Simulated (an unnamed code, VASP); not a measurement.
**One calculation of CsAg2, two programs**

```
Cs Ag
1.0
     4.85023    0.00000    0.00000
    -2.42512    4.20042    0.00000
     0.00000    0.00000    5.46185
Cs Ag
1 2
Direct
  0.00000 0.00000 0.50000
  0.33333 0.66667 0.00000
  0.66667 0.33333 0.00000
```

Alike in both runs: task relaxation of cell and atoms; functional PBE; k mesh 12 × 12 × 8; occupations gaussian, width 0.1 eV; no spin polarisation.

|  | VASP | unnamed code |
| --- | --- | --- |
| version | VASP 6.6.1 | unnamed code |
| potentials or method | VASP PAW PBE potentials, release 64 (Cs_sv, Ag) | scalar-relativistic, plane waves, PAW |
| plane-wave cutoff (eV) | 600 | 420 |
| valence electrons in the cell | 31 | 47 |

```csv
,VASP,unnamed code,unnamed code less VASP
"gap on the k mesh at the Fermi level, each at its own relaxed structure (eV)",none,none,-
relaxed volume (Å³/atom),37.09,37.09,0.000
relaxed length of the cell vector where the two differ most in proportion (Å),4.850,4.850,0.0000
```

A gap of «none» marks a metal or a gap that the smearing closes. VASP's potentials hold 31 valence electrons a cell and the unnamed code's 47, so a difference there can come from the potentials and not from the codes.

Neither program's run includes spin-orbit coupling. Noted on VASP's run: the relaxation stopped at its first step, so nothing moved.

Run times:

|  | VASP | unnamed code |
| --- | --- | --- |
| wall time | not given | 37 s |
| run on | 1 core | 1 thread |
| processor | Intel Xeon 6975P-C (Granite Rapids) | Arm Neoverse V1 |
| launch command | `mpirun -np 1 vasp_std > vasp.out` | `dft run input.yaml --threads 1 --pin off --max-ram 3072MiB --backend cpu --events-out ev --progress --plain --runs-dir out` |

Each time is that of a single run on a host shared with other jobs, which can slow it. The unnamed code's time covers its whole relaxation, of 2 steps. The unnamed code was a development build. These times show the scale of the cost.
